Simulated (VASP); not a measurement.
# Ta9N8 in VASP: a series of runs, part 2 of 2

VASP 6.6.1. The steps go on from the part before.

### Step 4. Relaxation of the atoms, PBEsol

File INCAR:

```
PREC = Accurate
ENCUT = 520
EDIFF = 1E-7
ISMEAR = 0
SIGMA = 0.1
LREAL = Auto
LASPH = T
NELM = 60
ALGO = Normal
ISIF = 2
LWAVE = F
LCHARG = F
LDIPOL = T
IDIPOL = 3
DIPOL = 0.5 0.5 0.500
GGA = PS
IBRION = 2
NSW = 80
EDIFFG = -0.02
LUSENCCL = F
```

File KPOINTS:

```
regular mesh
0
Gamma
  7 6 1
```

File POSCAR:

```
Ta9N8
1.0
    5.0047014719      0.0000000000      0.0000000000
    0.0000000000      6.5343660552      0.0000000000
    0.0000000000      0.0000000000     25.3664646619
Ta N
18 16
Direct
    0.5000000000      0.9022316730      0.2956659550
    0.0000000000      0.4022316730      0.2956659550
    0.0000000000      0.8044633459      0.3467494663
    0.5000000000      0.3044633459      0.3467494663
    0.5000000000      0.7066950189      0.3978329775
    0.0000000000      0.2066950189      0.3978329775
    0.0000000000      0.6089266918      0.4489164888
    0.5000000000      0.1089266918      0.4489164888
    0.5000000000      0.5111583648      0.5000000000
    0.0000000000      0.0111583648      0.5000000000
    0.0000000000      0.4133900377      0.5510835112
    0.5000000000      0.9133900377      0.5510835112
    0.5000000000      0.3156217107      0.6021670225
    0.0000000000      0.8156217107      0.6021670225
    0.0000000000      0.2178533836      0.6532505337
    0.5000000000      0.7178533836      0.6532505337
    0.5000000000      0.1200850566      0.7043340450
    0.0000000000      0.6200850566      0.7043340450
    0.1666666667      0.1033475094      0.3212077107
    0.3333333333      0.6033475094      0.3212077107
    0.6666666667      0.0055791824      0.3722912219
    0.8333333333      0.5055791824      0.3722912219
    0.1666666667      0.9078108553      0.4233747331
    0.3333333333      0.4078108553      0.4233747331
    0.6666666667      0.8100425283      0.4744582444
    0.8333333333      0.3100425283      0.4744582444
    0.1666666667      0.7122742012      0.5255417556
    0.3333333333      0.2122742012      0.5255417556
    0.6666666667      0.6145058742      0.5766252669
    0.8333333333      0.1145058742      0.5766252669
    0.1666666667      0.5167375472      0.6277087781
    0.3333333333      0.0167375472      0.6277087781
    0.6666666667      0.4189692201      0.6787922893
    0.8333333333      0.9189692201      0.6787922893
```

Potentials or basis: VASP PAW PBE potentials, release 64 (Ta_pv, N).

On the command line:

```
cat potpaw_PBE.64/Ta_pv/POTCAR potpaw_PBE.64/N/POTCAR > POTCAR
mpirun -np 1 vasp_std > vasp.out
```

OUTCAR:

```text
PREC = Accurate
   ENCUT = 520
   EDIFF = 1E-7
   ISMEAR = 0
   LREAL = Auto
   LASPH = T
   NELM = 60
   ISIF = 2
   GGA = PS
   IBRION = 2
   NSW = 80
   EDIFFG = -0.02

 ion  position               nearest neighbor table
   1  0.500  0.902  0.296-  19 2.22  21 2.22  20 2.22   5 2.89   3 2.89   3 2.89   4 2.93
   2  0.000  0.402  0.296-  20 2.22  22 2.22  19 2.22   6 2.89   4 2.89   4 2.89   3 2.93
   3  0.000  0.804  0.347-  23 2.22  19 2.22  22 2.22  20 2.22  21 2.22   5 2.89   5 2.89   7 2.89
                             1 2.89   1 2.89   6 2.93   2 2.93
   4  0.500  0.304  0.347-  24 2.22  20 2.22  21 2.22  19 2.22  22 2.22   6 2.89   6 2.89   8 2.89
                             2 2.89   2 2.89   5 2.93   1 2.93
   5  0.500  0.707  0.398-  20 2.22  23 2.22  21 2.22  22 2.22  24 2.22  25 2.22   3 2.89   3 2.89
                             9 2.89   1 2.89   7 2.89   7 2.89   4 2.93   8 2.93
   6  0.000  0.207  0.398-  19 2.22  24 2.22  22 2.22  21 2.22  23 2.22  26 2.22   4 2.89   4 2.89
                            10 2.89   2 2.89   8 2.89   8 2.89   3 2.93   7 2.93
   7  0.000  0.609  0.449-  27 2.22  26 2.22  25 2.22  23 2.22  24 2.22  22 2.22  11 2.89   9 2.89
                             9 2.89   3 2.89   5 2.89   5 2.89  10 2.93   6 2.93
   8  0.500  0.109  0.449-  28 2.22  25 2.22  26 2.22  24 2.22  23 2.22  21 2.22  12 2.89  10 2.89
                            10 2.89   4 2.89   6 2.89   6 2.89   9 2.93   5 2.93
   9  0.500  0.511  0.500-  27 2.22  25 2.22  26 2.22  28 2.22  29 2.22  24 2.22   7 2.89   7 2.89
                            11 2.89  11 2.89  13 2.89   5 2.89  12 2.93   8 2.93
  10  0.000  0.011  0.500-  28 2.22  26 2.22  25 2.22  27 2.22  30 2.22  23 2.22   8 2.89   8 2.89
[... 17 lines left out ...]
  21  0.667  0.006  0.372-   4 2.22   5 2.22   3 2.22   6 2.22   1 2.22   8 2.22
  22  0.833  0.506  0.372-   3 2.22   6 2.22   5 2.22   4 2.22   2 2.22   7 2.22
  23  0.167  0.908  0.423-   3 2.22   5 2.22   6 2.22   7 2.22   8 2.22  10 2.22
  24  0.333  0.408  0.423-   4 2.22   6 2.22   5 2.22   8 2.22   7 2.22   9 2.22
  25  0.667  0.810  0.474-  12 2.22   8 2.22   9 2.22   7 2.22  10 2.22   5 2.22
  26  0.833  0.310  0.474-  11 2.22   7 2.22  10 2.22   8 2.22   9 2.22   6 2.22
  27  0.167  0.712  0.526-   7 2.22   9 2.22  11 2.22  12 2.22  10 2.22  14 2.22
  28  0.333  0.212  0.526-   8 2.22  10 2.22  12 2.22  11 2.22   9 2.22  13 2.22
  29  0.667  0.615  0.577-  16 2.22  13 2.22  14 2.22  12 2.22  11 2.22   9 2.22
  30  0.833  0.115  0.577-  15 2.22  14 2.22  13 2.22  11 2.22  12 2.22  10 2.22
  31  0.167  0.517  0.628-  16 2.22  14 2.22  13 2.22  15 2.22  18 2.22  11 2.22
  32  0.333  0.017  0.628-  15 2.22  13 2.22  14 2.22  16 2.22  17 2.22  12 2.22
  33  0.667  0.419  0.679-  13 2.22  16 2.22  15 2.22  17 2.22  18 2.22
  34  0.833  0.919  0.679-  14 2.22  15 2.22  16 2.22  18 2.22  17 2.22

[... 252 lines left out ...]
  Total      -15.9618523    -28.8080980    -14.8838272      0.0000000      0.8777330      0.0000000
  in kB      -30.8284926    -55.6395472    -28.7464103      0.0000000      1.6952409      0.0000000
  external PRESSURE =     -38.4048167 kB  Pullay stress =       0.0000000 kB
[... 185 lines left out ...]
  FREE ENERGIE OF THE ION-ELECTRON SYSTEM (eV)
  ---------------------------------------------------
  free  energy   TOTEN  =      -385.2324195672 eV

  energy  without entropy=     -385.1606408577  energy(sigma->0) =     -385.19653021

 dipolmoment           0.000000      0.000000     -0.000000 electrons x Angstroem

[... ionic steps 4 to 9 ...]

--------------------------------------- Ionic step       10  -------------------------------------------

 number of electron     278.0000003 magnetization

------------------------ aborting loop because EDIFF is reached ----------------------------------------
[... 131 lines left out ...]
--------------------------------------- Ionic step       12  -------------------------------------------

 number of electron     278.0000005 magnetization

 dipolmoment           0.000000      0.000000      0.000002 electrons x Angstroem

 Free energy of the ion-electron system (eV)
  ---------------------------------------------------
  ext. energy  EPLUGINS =         0.00000000
  ---------------------------------------------------
  free energy    TOTEN  =      -385.50582070 eV

  energy without entropy =     -385.43820872  energy(sigma->0) =     -385.47201471

 E-fermi :   1.7241     XC(G=0):  -6.9935

 val. band max:        1.7172373148   @ k =   0.0000   0.3333   0.0000
 cond. band min:       1.7248526488   @ k =   0.2857   0.0000   0.0000
 fundamental gap:      0.0076153340
 Fermi energy:         1.7240833180

 k-point     1 :       0.0000    0.0000    0.0000
  band No.  band energies     occupation
      1     -33.8370      2.00000
      2     -33.7660      2.00000
      3     -33.7619      2.00000
      4     -33.7177      2.00000
      5     -33.7086      2.00000
      6     -33.7059      2.00000
[... 2453 lines left out ...]
    150       3.0642      0.00000
    151       3.1935      0.00000
 [bands above 151 left out]

------------------------ aborting loop because EDIFF is reached ----------------------------------------

 vacuum level on the upper side and lower side of the slab       (xc-potential included)        -0.002        -0.002

  FORCE on cell =-STRESS in cart. coord.  units (eV):
  Direction    XX          YY          ZZ          XY          YZ          ZX
  --------------------------------------------------------------------------------------
  -------------------------------------------------------------------------------------
  Total        1.9188672    -16.4216834     -0.9550713      0.0000000      0.3907950      0.0000000
  in kB        3.7060726    -31.7166037     -1.8446111      0.0000000      0.7547758      0.0000000
  external PRESSURE =      -9.9517141 kB  Pullay stress =       0.0000000 kB
[... 49 lines left out ...]
  FREE ENERGIE OF THE ION-ELECTRON SYSTEM (eV)
  ---------------------------------------------------
  free  energy   TOTEN  =      -385.5058207028 eV

  energy  without entropy=     -385.4382087165  energy(sigma->0) =     -385.47201471

 reached required accuracy - stopping structural energy minimisation

 vacuum level on the upper side and lower side of the slab         5.319         5.319
```

CONTCAR:

```text
Ta9N8
    1.000000000000000
     5.0047014718999998    0.0000000000000000    0.0000000000000000
     0.0000000000000000    6.5343660551999996    0.0000000000000000
     0.0000000000000000    0.0000000000000000   25.3664646619000003
  Ta              N
    18    16
Direct
     0.4982570735709472    0.8854104411671766    0.3023790955808094
     0.0017429264290528    0.3854104411671765    0.3023790955808094
     0.0051811578889469    0.8132146030529340    0.3458523507015793
     0.4948188421110531    0.3132146030529340    0.3458523507015793
     0.4965835436126132    0.7116334136136305    0.3964454443027810
     0.0034164563873869    0.2116334136136305    0.3964454443027810
[... 26 lines left out ...]
     0.6860470472490545    0.4166564820490096    0.6809402030307410
     0.8139529527509455    0.9166564820490100    0.6809402030307410

  0.00000000E+00  0.00000000E+00  0.00000000E+00
  0.00000000E+00  0.00000000E+00  0.00000000E+00
  0.00000000E+00  0.00000000E+00  0.00000000E+00
  0.00000000E+00  0.00000000E+00  0.00000000E+00
  0.00000000E+00  0.00000000E+00  0.00000000E+00
  0.00000000E+00  0.00000000E+00  0.00000000E+00
[... 26 lines left out ...]
  0.00000000E+00  0.00000000E+00  0.00000000E+00
  0.00000000E+00  0.00000000E+00  0.00000000E+00
```

Wall time 83 min (1 × NVIDIA H100 80GB with 1 thread of AMD EPYC 7R13 (Zen 3), shared host); peak memory 2.5 GiB.

Results:

```yaml
Free_energy: -385.5058 eV
Energy_gained_by_relaxing: 49.0 meV/atom
Ionic_steps: 12
Largest_force_after_relaxing: 0.017 eV/Å
Band_gap_on_the_k_mesh: zero (bands 139 and 140 overlap by 0.67 eV)
```

Forces in eV/Å, atoms in the order of the input:
```
Ta   0.000 -0.012  0.004
Ta   0.000 -0.012  0.004
Ta  -0.008 -0.001  0.011
Ta   0.008 -0.001  0.011
Ta   0.005 -0.008  0.006
Ta  -0.005 -0.008  0.006
Ta   0.003  0.003  0.001
Ta  -0.003  0.003  0.001
Ta   0.000  0.000  0.000
Ta   0.000  0.000  0.000
Ta  -0.003 -0.003 -0.001
Ta   0.003 -0.003 -0.001
Ta  -0.005  0.008 -0.006
Ta   0.005  0.008 -0.006
Ta   0.008  0.001 -0.011
Ta  -0.008  0.001 -0.011
Ta   0.000  0.012 -0.004
Ta   0.000  0.012 -0.004
N    0.000  0.001  0.016
N    0.000  0.001  0.016
N   -0.001  0.001 -0.005
N    0.001  0.001 -0.005
N   -0.006 -0.016  0.005
N    0.006 -0.016  0.005
N    0.005 -0.005  0.003
N   -0.005 -0.005  0.003
N    0.005  0.005 -0.003
N   -0.005  0.005 -0.003
N   -0.006  0.016 -0.005
N    0.006  0.016 -0.005
N   -0.001 -0.001  0.005
N    0.001 -0.001  0.005
N    0.000 -0.001 -0.016
N    0.000 -0.001 -0.016
```

The path:
| step | energy change (eV) | largest force (eV/Å) | pressure (GPa) |
| --- | --- | --- | --- |
| 1 | 0.0000 | 2.7096 | -3.84 |
| 2 | -1.3882 | 0.6236 | -1.82 |
| 3 | -1.3939 | 0.5398 | -1.63 |
| 4 | -1.5650 | 0.3644 | -1.37 |
| 5 | -1.6128 | 0.3128 | -1.08 |
| 6 | -1.6581 | 0.1264 | -1.12 |
| 7 | -1.6581 | 0.1234 | -1.12 |
| 8 | -1.6653 | 0.0452 | -1.08 |
| 9 | -1.6653 | 0.0522 | -1.07 |
| 10 | -1.6666 | 0.0320 | -1.05 |
| 11 | -1.6667 | 0.0311 | -1.05 |
| 12 | -1.6673 | 0.0174 | -1.00 |

Final structure:
```yaml
crystal:
  lattice:
    - [5.00470, 0.00000, 0.00000]
    - [0.00000, 6.53437, 0.00000]
    - [0.00000, 0.00000, 25.36646]
  atoms:
    - { symbol: Ta, position: [0.49826, 0.88541, 0.30238] }
    - { symbol: Ta, position: [0.00174, 0.38541, 0.30238] }
    - { symbol: Ta, position: [0.00518, 0.81321, 0.34585] }
    - { symbol: Ta, position: [0.49482, 0.31321, 0.34585] }
    - { symbol: Ta, position: [0.49658, 0.71163, 0.39645] }
    - { symbol: Ta, position: [0.00342, 0.21163, 0.39645] }
    - { symbol: Ta, position: [0.99945, 0.60967, 0.44911] }
    - { symbol: Ta, position: [0.50055, 0.10967, 0.44911] }
    - { symbol: Ta, position: [0.50000, 0.51116, 0.50000] }
    - { symbol: Ta, position: [0.00000, 0.01116, 0.50000] }
    - { symbol: Ta, position: [0.00055, 0.41264, 0.55089] }
    - { symbol: Ta, position: [0.49945, 0.91264, 0.55089] }
    - { symbol: Ta, position: [0.50342, 0.31068, 0.60355] }
    - { symbol: Ta, position: [0.99658, 0.81068, 0.60355] }
    - { symbol: Ta, position: [0.99482, 0.20910, 0.65415] }
    - { symbol: Ta, position: [0.50518, 0.70910, 0.65415] }
    - { symbol: Ta, position: [0.50174, 0.13691, 0.69762] }
    - { symbol: Ta, position: [0.99826, 0.63691, 0.69762] }
    - { symbol: N, position: [0.18605, 0.10566, 0.31906] }
    - { symbol: N, position: [0.31395, 0.60566, 0.31906] }
    - { symbol: N, position: [0.66310, 0.00923, 0.37163] }
    - { symbol: N, position: [0.83690, 0.50923, 0.37163] }
    - { symbol: N, position: [0.16377, 0.90941, 0.42387] }
    - { symbol: N, position: [0.33623, 0.40941, 0.42387] }
    - { symbol: N, position: [0.66655, 0.80950, 0.47437] }
    - { symbol: N, position: [0.83345, 0.30950, 0.47437] }
    - { symbol: N, position: [0.16655, 0.71282, 0.52563] }
    - { symbol: N, position: [0.33345, 0.21282, 0.52563] }
    - { symbol: N, position: [0.66377, 0.61291, 0.57613] }
    - { symbol: N, position: [0.83623, 0.11291, 0.57613] }
    - { symbol: N, position: [0.16310, 0.51309, 0.62837] }
    - { symbol: N, position: [0.33690, 0.01309, 0.62837] }
    - { symbol: N, position: [0.68605, 0.41666, 0.68094] }
    - { symbol: N, position: [0.81395, 0.91666, 0.68094] }
```

Caveat: the PAW data sets were made with another functional, which shifts forces and pressure a little; spin-orbit coupling is left out, which moves the levels of the heavy elements.

### Step 5. The runs side by side

| task | cell | gap on the mesh (eV) | largest force (eV/Å) |
| --- | --- | --- | --- |
| single point | as given, atomic positions A | none | 2.71 |
| single point | as given, atomic positions B | none | 0.07 |
| relaxation of the atoms | atoms relaxed, atomic positions A | none | 0.02 |

Alike in all rows: level PBEsol; potentials or basis VASP PAW PBE potentials, release 64 (Ta_pv, N); no spin polarisation; k mesh 7 × 6 × 1; cutoff (eV) 520; smearing gaussian 0.1 eV.

Caveats: the PAW data sets were made with another functional, which shifts forces and pressure a little; spin-orbit coupling is left out, which moves the levels of the heavy elements.

Total energies depend on the potentials used, so only differences within one code and one set of settings carry meaning.

The gap in the log of VASP goes by the Fermi energy; the results here count the filled bands.